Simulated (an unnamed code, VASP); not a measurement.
**One calculation of Ga2I, two programs**

```
Ga I
1.0
     0.00000    4.27863    4.27863
     4.27863    0.00000    4.27863
     4.27863    4.27863    0.00000
Ga I
4 2
Direct
  0.62500 0.62500 0.62500
  0.12500 0.62500 0.62500
  0.62500 0.62500 0.12500
  0.62500 0.12500 0.62500
  0.00000 0.00000 0.00000
  0.25000 0.25000 0.25000
```

Alike in both runs: task single point; functional PBE; k mesh 4 × 4 × 4; occupations gaussian, width 0.1 eV; no spin polarisation.

|  | VASP | unnamed code |
| --- | --- | --- |
| version | VASP 6.6.1 | unnamed code |
| potentials or method | VASP PAW PBE potentials, release 64 (Ga_d, I) | scalar-relativistic, plane waves, PAW |
| plane-wave cutoff (eV) | 520 | 420 |
| valence electrons in the cell | 66 | 86 |

The unnamed code gave:

* gap on the k mesh at the Fermi level (eV): none
* pressure (GPa): 1.5

Task: Estimate VASP's values.

Result: gap on the k mesh at the Fermi level (eV): none; pressure (GPa): 1.4.

A gap of «none» marks a metal or a gap that the smearing closes. With one functional, cell and mesh, what is left measures potentials, basis and numerics. VASP's potentials hold 66 valence electrons a cell and the unnamed code's 86, so a difference there can come from the potentials and not from the codes.

Spin-orbit coupling is off throughout.

How long it took:

|  | VASP | unnamed code |
| --- | --- | --- |
| wall time | not given | 2.4 s |
| run on | 1 core | 1 thread |
| processor | virtual AMD Turin | Intel Xeon 6975P-C (Granite Rapids) |
| launch command | `mpirun -np 1 vasp_std > vasp.out` | `dft run input.yaml --threads 1 --pin off --max-ram 2560MiB --backend cpu --events-out ev --progress --plain --runs-dir out` |

Each time is that of a single run on a shared host, so it is rough. A run may also have computed things that aren't shown. The unnamed code was a development build.
